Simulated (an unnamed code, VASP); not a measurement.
**Two plane-wave programs on Nb2N**

```
Nb N
1.0
     3.05300    0.00000    0.00000
    -1.52650    2.64398    0.00000
     0.00000    0.00000   30.00000
Nb N
2 1
Direct
  0.33333 0.66667 0.53677
  0.66667 0.33333 0.46323
  0.00000 0.00000 0.50000
```

Alike in both runs: task single point; functional PBE; dispersion D3(BJ); k mesh 15 × 15 × 1; occupations gaussian, width 0.1 eV; no spin polarisation.

```csv
,VASP,unnamed code
version,VASP 6.6.1,unnamed code
potentials or method,"VASP PAW PBE potentials, release 64 (Nb_sv, N), cutoff 520 eV","scalar-relativistic, plane waves, PAW"
valence electrons in the cell,31,31
```

|  | VASP | unnamed code | unnamed code less VASP |
| --- | --- | --- | --- |
| gap on the k mesh at the Fermi level (eV) | none | none | - |
| rms of the force components (eV/Å) | 0.694 | 0.705 | +0.0103 |

Atom by atom the forces differ by 0.010 eV/Å (rms over components). A gap of «none» marks a metal or a gap that the smearing closes.

Cost of the runs:

- unnamed code: 7.3 s of wall time on 1 thread of an Arm Neoverse V2, started by `dft run input.yaml --threads 1 --pin off --max-ram 3072MiB --backend cpu --events-out ev --progress --plain --runs-dir out`.

Each run was timed once on a shared host, so it is rough. A run may also have computed things that aren't shown. The unnamed code was a development build.
